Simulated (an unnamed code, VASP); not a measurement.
**Br in VASP and in the unnamed code**

```
Br
1.0
    -1.46905    1.46905    3.38265
     1.46905   -1.46905    3.38265
     1.46905    1.46905   -3.38265
Br
1
Direct
  0.00000 0.00000 0.00000
```

Alike in both runs: task single point; functional PBE; dispersion D3(BJ); k mesh 22 × 22 × 22; occupations gaussian, width 0.15 eV; no spin polarisation.

|  | VASP | unnamed code |
| --- | --- | --- |
| version | VASP 6.6.1 | unnamed code |
| potentials or method | VASP PAW PBE potentials, release 64 (Br) | scalar-relativistic, plane waves, PAW |
| plane-wave cutoff (eV) | 520 | 420 |
| valence electrons in the cell | 7 | 7 |

|  | VASP | unnamed code | unnamed code less VASP |
| --- | --- | --- | --- |
| gap on the k mesh at the Fermi level (eV) | none | none | - |
| pressure (GPa) | -2.6 | -2.6 | -0.01 |
| traceless stress, the component that is largest in VASP (GPa) | 3.63 | 3.63 | +0.007 |

A gap of «none» marks a metal or a gap that the smearing closes.

Run times:

|  | VASP | unnamed code |
| --- | --- | --- |
| wall time | not given | 5.8 s |
| run on | 1 core | 1 thread |
| processor | Intel Xeon Platinum 8259CL (Skylake/Cascade Lake) | Intel Xeon 6975P-C (Granite Rapids) |
| launch command | `mpirun -np 1 vasp_std > vasp.out` | `dft run input.yaml --threads 1 --pin off --max-ram 2048MiB --backend cpu --events-out ev --progress --plain --runs-dir out` |

Each run was timed once on a shared host, so it is rough. A run may also have computed things that aren't shown. The unnamed code was a development build. These times show the scale of the cost.
